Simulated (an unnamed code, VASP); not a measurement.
# HPbNO4: VASP beside the unnamed code

File POSCAR:

```
HPbNO4
1.0
    3.8540400000      0.1438400000      0.0901200000
   -0.2532000000      5.5269800000      0.1647100000
   -0.4819700000     -1.9272000000      5.7202500000
H Pb N O
1 1 1 4
Direct
    0.1091300000      0.6571800000      0.5446300000
    0.6102900000      0.5212700000      0.1510000000
    0.9158000000      0.9626300000      0.9586700000
    0.0138400000      0.1363900000      0.8808400000
    0.7239800000      0.0105700000      0.1285800000
    0.0038900000      0.7373200000      0.8704300000
    0.1192700000      0.5932400000      0.3765100000
```

Contents of INCAR.step1:

```
PREC = Accurate ; ENCUT = 1000
EDIFF = 1E-5 ; ISMEAR = -1
SIGMA = 0.05 ; LREAL = F
LASPH = T ; NELM = 120
ALGO = Normal ; ISIF = 2
LWAVE = T ; LCHARG = F
NBANDS = 31 ; GGA = PE
GGA_COMPAT = F
```

Contents of INCAR.step2:

```
PREC = Accurate ; ENCUT = 1000
EDIFF = 1E-6 ; ISMEAR = -1
SIGMA = 0.05 ; LREAL = F
LASPH = T ; NELM = 120
ALGO = Normal ; ISIF = 2
LWAVE = F ; LCHARG = F
GGA = PE ; LHFCALC = T
HFSCREEN = 0.2079 ; PRECFOCK = Normal
NBANDS = 31 ; ISTART = 1
GGA_COMPAT = F
```

File KPOINTS:

```
Automatic mesh
0
Gamma
  3 2 2
```

Contents of input.yaml:

```yaml
crystal:
  lattice:
    - [3.85404, 0.14384, 0.09012]
    - [-0.2532, 5.52698, 0.16471]
    - [-0.48197, -1.9272, 5.72025]
  atoms:
    - { symbol: H, position: [0.10913, 0.65718, 0.54463] }
    - { symbol: Pb, position: [0.61029, 0.52127, 0.151] }
    - { symbol: "N", position: [0.9158, 0.96263, 0.95867] }
    - { symbol: O, position: [0.01384, 0.13639, 0.88084] }
    - { symbol: O, position: [0.72398, 0.01057, 0.12858] }
    - { symbol: O, position: [0.00389, 0.73732, 0.87043] }
    - { symbol: O, position: [0.11927, 0.59324, 0.37651] }
hamiltonian:
  xc: hse06
  pseudopotentials: { kind: paw }
kpoints:
  mp_grid: { grid: [3, 2, 2] }
scf:
  occupations: { method: fermi_dirac, width: 0.05 }
output:
  forces: true
  stress: true
  eigenvalues: true
  write_density: true
  write_potential: true
  elf: true
  volumetric_format: npy
```

Alike in both runs: task single point; functional HSE06; k mesh 3 × 2 × 2; occupations fermi-dirac, width 0.05 eV; no spin polarisation.

|  | VASP | unnamed code |
| --- | --- | --- |
| version | VASP 6.6.1 | unnamed code |
| potentials or method | VASP PAW PBE potentials, release 64 (H_h, Pb_d, N_h, O_h) | unnamed-code PAW |
| plane-wave cutoff (eV) | 1000 | 420 |
| valence electrons in the cell | 44 | 44 |

VASP gave:

* gap on the k mesh at the Fermi level (eV): 4.49
* least direct gap on the mesh (eV): 4.63
* rms of the force components (eV/Å): 0.587

Q: Which values does the unnamed code return?

A: gap on the k mesh at the Fermi level (eV): 4.49; least direct gap on the mesh (eV): 4.63; rms of the force components (eV/Å): 0.601.

Atom by atom the forces differ by 0.015 eV/Å (rms over components). The functional is the same, so the differences come from potentials, cutoffs and numerics.

The k mesh is coarse, so the values compare programs but aren't converged. Spin-orbit coupling is off throughout. Noted on the unnamed code's run: odd divisions of the mesh miss points on the zone boundary, where band edges often lie, so the gap on the mesh can be too wide.

Time and hardware:

- unnamed code: 14 s of wall time on 8 threads of an AMD EPYC 9R14 (Zen 4), started by `dft run input.yaml --threads 8 --pin off --max-ram 20480MiB --backend cpu --events-out ev --progress --plain --runs-dir out`.

Each time is that of a single run on a shared host, so it is rough. A time includes anything else that the run computed. The unnamed code was a development build. These times show the scale of the cost.
